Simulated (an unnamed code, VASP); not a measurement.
CoGe2Ru: VASP beside the unnamed code

```xyz
8
Lattice="3.7729 0.0003 0.0001 -0.0001 -0.0005 -4.9880 -1.8859 6.2550 0.0005" Properties=species:S:1:pos:R:3 pbc="T T T"
Co    0.0000   -0.0001   -0.0001
Co   -0.0001   -0.0002   -2.4941
Ge    1.8865    4.1862   -1.2465
Ge    0.0003    2.0687   -3.7408
Ge    1.8864    0.7523   -1.2468
Ge    0.0005    5.5025   -3.7404
Ru    1.8869    3.8354   -3.7405
Ru    0.0000    2.4194   -1.2468
```

Change from the starting cell: cell x1, atoms moved at random (sigma 0.15 Å) and cell strained at random (1.5 %), then relaxed without symmetry.

Alike in both runs: functional PBE; k mesh 6 × 4 × 6; occupations gaussian, width 0.2 eV; no spin polarisation.

The unnamed code relaxed the structure, and its values are those at the end. VASP's run is a single point on that final structure, the one shown.

|  | VASP | unnamed code |
| --- | --- | --- |
| version | VASP 6.6.1 | unnamed code |
| potentials or method | VASP PAW PBE potentials, release 64 (Co, Ge_d, Ru_pv), cutoff 520 eV | scalar-relativistic, plane waves, PAW |
| valence electrons in the cell | 102 | 122 |

The unnamed code gave:

* gap on the k mesh at the Fermi level (eV): none
* pressure (GPa): 0.0
* rms of the force components (eV/Å): 0.004

Question: What did VASP give for the same quantities?

Answer: gap on the k mesh at the Fermi level (eV): none; pressure (GPa): 0.0; rms of the force components (eV/Å): 0.006.

A gap of «none» marks a metal or a gap that the smearing closes. VASP's potentials hold 102 valence electrons a cell and the unnamed code's 122, so a difference there can come from the potentials and not from the codes.

How long it took:

|  | VASP | unnamed code |
| --- | --- | --- |
| wall time | not given | 167 s |
| run on | 1 core | 4 threads |
| processor | Intel Xeon 6975P-C (Granite Rapids) | Intel Xeon Platinum 8259CL (Skylake/Cascade Lake) |
| launch command | `mpirun -np 1 vasp_std > vasp.out` | `dft run input.yaml --threads 4 --pin off --max-ram 8192MiB --backend cpu --events-out ev --progress --plain --runs-dir out` |

Each run was timed once on a host shared with other jobs, which can slow it. The unnamed code's time covers its whole relaxation, of 7 steps. The unnamed code was a development build. These times show the scale of the cost.
